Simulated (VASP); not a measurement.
**BaZrO3: single point with LDA**

The system is BaZrO3.

```
CELL_PARAMETERS angstrom
4.06286 0.00000 0.00000
0.00000 4.06286 0.00000
0.00000 0.00000 4.06286
ATOMIC_POSITIONS crystal
Ba 0.00000 0.00000 0.00000
Zr 0.50000 0.50000 0.50000
O 0.50000 0.00000 0.50000
O 0.50000 0.50000 0.00000
O 0.00000 0.50000 0.50000
```

```json
{"Program": "VASP 6.6.1", "Task": "single point", "Functional": "LDA", "Potentials or basis": "VASP PAW LDA potentials, release 64 (Ba_sv, Zr_sv, O)", "Cutoff": "600 eV", "k mesh": "6 × 6 × 6", "Occupations": "gaussian, width 0.02 eV", "Spin": "no spin polarisation"}
```

| Quantity | Value |
| --- | --- |
| Pressure | 14.1 GPa |
| Band gap on the k mesh | 3.25 eV (least direct gap 3.32 eV) |

Levels at points of the mesh, in eV from the valence-band top:
| k point | band 18 | band 19 | band 20 | band 21 | band 22 | band 23 |
| --- | --- | --- | --- | --- | --- | --- |
| (0.00, 0.00, 0.00) | -0.08 | -0.08 | -0.08 | 3.25 | 3.25 | 3.25 |
| (0.50, 0.00, 0.00) | -1.89 | -0.26 | -0.26 | 3.80 | 6.28 | 6.28 |
| (0.50, 0.50, 0.00) | -0.91 | -0.51 | -0.09 | 6.23 | 6.23 | 6.90 |
| (0.50, 0.50, 0.50) | 0.00 | 0.00 | 0.00 | 6.29 | 6.29 | 6.29 |

It used 21 s of CPU time on 1 thread of Intel(R) Xeon(R) Processor (Emerald Rapids) (shared host).

Caveat: the cell stands under pressure; spin-orbit coupling is left out, which moves the levels of the heavy elements. A k mesh can miss the band edges.
